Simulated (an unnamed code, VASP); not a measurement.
## Two plane-wave programs on Be3Cd2O3

The input INCAR:

```
SYSTEM = Be3Cd2O3
PREC     = Accurate       ! precision mode
ENCUT    = 600            ! plane-wave cutoff, eV
EDIFF    = 1E-7           ! SCF threshold, eV
ISMEAR   = 0              ! smearing method
SIGMA    = 0.1            ! smearing width, eV
LREAL    = .False.        ! projectors in reciprocal space
LASPH    = .True.         ! aspherical terms in the spheres
NELM     = 120            ! most SCF steps
ALGO     = Normal         ! electronic algorithm
ISIF     = 3              ! what is computed and relaxed
LWAVE    = .False.        ! write WAVECAR
LCHARG   = .False.        ! write CHGCAR
GGA      = PE             ! functional
IBRION   = 2              ! ionic algorithm
NSW      = 100            ! ionic steps
EDIFFG   = -0.01          ! ionic threshold
GGA_COMPAT= .False.      
NELMIN   = 4
```

The input KPOINTS:

```
regular mesh
0
Gamma
  12 12 2
  0 0 0
```

POSCAR

```
Be3Cd2O3
1.0
    2.7609985840      0.0000000000      0.0000000000
   -1.3804992920      2.3910949136      0.0000000000
    0.0000000000      0.0000000000     17.6919893671
Be Cd O
3 2 3
Direct
    0.3333333333      0.6666666667      0.4348440325
    0.6666666667      0.3333333333      0.5653372265
    0.3333333333      0.6666666667      0.9999603756
    0.0000000000      0.0000000000      0.2119191145
    0.0000000000      0.0000000000      0.7878967918
    0.6666666667      0.3333333333      0.4316753448
    0.3333333333      0.6666666667      0.5684727866
    0.6666666667      0.3333333333      0.9998943276
```

Input for the unnamed code:

```yaml
crystal:
  lattice:
    - [2.760998584, 0.0, 0.0]
    - [-1.380499292, 2.3910949136, 0.0]
    - [0.0, 0.0, 17.6919893671]
  atoms:
    - { symbol: Be, position: [0.3333333333, 0.6666666667, 0.4348440325] }
    - { symbol: Be, position: [0.6666666667, 0.3333333333, 0.5653372265] }
    - { symbol: Be, position: [0.3333333333, 0.6666666667, 0.9999603756] }
    - { symbol: Cd, position: [0.0, 0.0, 0.2119191145] }
    - { symbol: Cd, position: [0.0, 0.0, 0.7878967918] }
    - { symbol: O, position: [0.6666666667, 0.3333333333, 0.4316753448] }
    - { symbol: O, position: [0.3333333333, 0.6666666667, 0.5684727866] }
    - { symbol: O, position: [0.6666666667, 0.3333333333, 0.9998943276] }
basis:
  ecutwfc: 420
kpoints:
  mp_grid: { grid: [12, 12, 2] }
hamiltonian:
  xc: pbe
scf:
  occupations: { method: gaussian, width: 0.1 }
output:
  forces: true
  stress: true
  eigenvalues: true
relax:
  adjacent_minimum: "off"
  f_tol: 0.01
  max_steps: 80
  cell: { stress_tol: 0.05 }
```

Alike in both runs: task relaxation of cell and atoms; functional PBE; k mesh 12 × 12 × 2; occupations gaussian, width 0.1 eV; no spin polarisation.

|  | VASP | unnamed code |
| --- | --- | --- |
| version | VASP 6.6.1 | unnamed code |
| potentials or method | VASP PAW PBE potentials, release 64 (Be, Cd, O) | scalar-relativistic, plane waves, PAW |
| plane-wave cutoff (eV) | 600 | 420 |
| valence electrons in the cell | 48 | 64 |

```csv
,VASP,unnamed code,unnamed code less VASP
"gap on the k mesh at the Fermi level, each at its own relaxed structure (eV)",none,none,-
relaxed volume (Å³/atom),15.87,16.50,+0.633
relaxed length of the cell vector where the two differ most in proportion (Å),19.491,20.310,+0.8191
```

A gap of «none» marks a metal or a gap that the smearing closes. VASP's potentials hold 48 valence electrons a cell and the unnamed code's 64, so a difference there can come from the potentials and not from the codes.

Cost of the runs:

- unnamed code: 6.9 min of wall time on 1 thread of an Intel Xeon at 2.7 GHz, started by `dft run input.yaml --threads 1 --pin off --max-ram 2560MiB --backend cpu --events-out ev --progress --plain --runs-dir out`.

Each time is that of a single run on a shared host, so it is rough. The unnamed code's time covers its whole relaxation, of 25 steps. The unnamed code was a development build.
